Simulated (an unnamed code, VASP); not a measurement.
**CuI: VASP beside the unnamed code**

```
Cu I
1.0
    -0.01386    3.01204    3.01204
     3.01204   -0.01386    3.01204
     2.99819    2.99819    0.00000
Cu I
1 1
Direct
  0.25105 0.25105 0.24895
  0.99895 0.99895 0.00105
```

Change from the starting cell: shear_xy strain -0.9%.

Alike in both runs: task single point; functional r2SCAN; k mesh 8 × 8 × 8; no spin polarisation.

```csv
,VASP,unnamed code
version,VASP 6.6.1,unnamed code
potentials or method,"VASP PAW PBE potentials, release 64 (Cu, I)","plane waves, PAW"
plane-wave cutoff (eV),520,500
occupations,"gaussian, width 0.01 eV",fixed
valence electrons in the cell,18,36
```

```csv
,VASP,unnamed code,unnamed code less VASP
gap on the k mesh at the Fermi level (eV),1.66,1.66,-0.005
pressure (GPa),-0.1,0.0,+0.04
"traceless stress, the component that is largest in VASP (GPa)",0.22,0.21,-0.005
```

VASP's potentials were made for PBE, not for r2SCAN. VASP's potentials hold 18 valence electrons a cell and the unnamed code's 36, so a difference there can come from the potentials and not from the codes.

Spin-orbit coupling is off throughout.

Run times:

|  | VASP | unnamed code |
| --- | --- | --- |
| wall time | not given | 12 s |
| run on | 1 core | 4 threads |
| processor | Intel Xeon 6975P-C (Granite Rapids) | Arm Neoverse V1 |
| launch command | `mpirun -np 1 vasp_std > vasp.out` | `dft run input.yaml --threads 4 --pin off --max-ram 4608MiB --backend cpu --events-out ev --progress --plain --runs-dir out` |

Each time is that of a single run on a shared host, so it is rough. A run may also have computed things that aren't shown. The unnamed code was a development build.
